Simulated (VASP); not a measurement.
Input of a VASP 6.6.1 run:

INCAR

```
PREC = Accurate ; ENCUT = 600
EDIFF = 1E-7 ; ISMEAR = -1
SIGMA = 0.05 ; LREAL = F
LASPH = T ; NELM = 60
ALGO = Normal ; ISIF = 3
LWAVE = F ; LCHARG = F
GGA = PS ; IVDW = 13
IBRION = 2 ; NSW = 80
EDIFFG = -0.01 ; PSTRESS = 60.0
```

Contents of KPOINTS:

```
regular mesh
0
Gamma
  10 10 10
```

Contents of POSCAR:

```
TaTc
1.0
    3.1720000000      0.0000000000      0.0000000000
    0.0000000000      3.1720000000      0.0000000000
    0.0000000000      0.0000000000      3.1720000000
Ta Tc
1 1
Direct
    0.0000000000      0.0000000000      0.0000000000
    0.5000000000      0.5000000000      0.5000000000
```

Potentials or basis: VASP PAW PBE potentials, release 64 (Ta_pv, Tc_pv).

Run with:

```bash
$ cat potpaw_PBE.64/Ta_pv/POTCAR potpaw_PBE.64/Tc_pv/POTCAR > POTCAR
$ mpirun -np 1 vasp_std > vasp.out
```

(1) Predict the space group after relaxing (to 0.1 Å).

(2) What does it give for the relaxed cell?

## Answers

(1) Pm-3m (No. 221).

(2) a = 3.122 Å, b = 3.122 Å, c = 3.122 Å, α = 90.00°, β = 90.00°, γ = 90.00°.

Timing: the PBEsol+D4 cell relaxation behind this (2 atoms in its input) took 94 s of wall time on one MPI rank of Intel Xeon 8481C. The host was shared with other jobs.
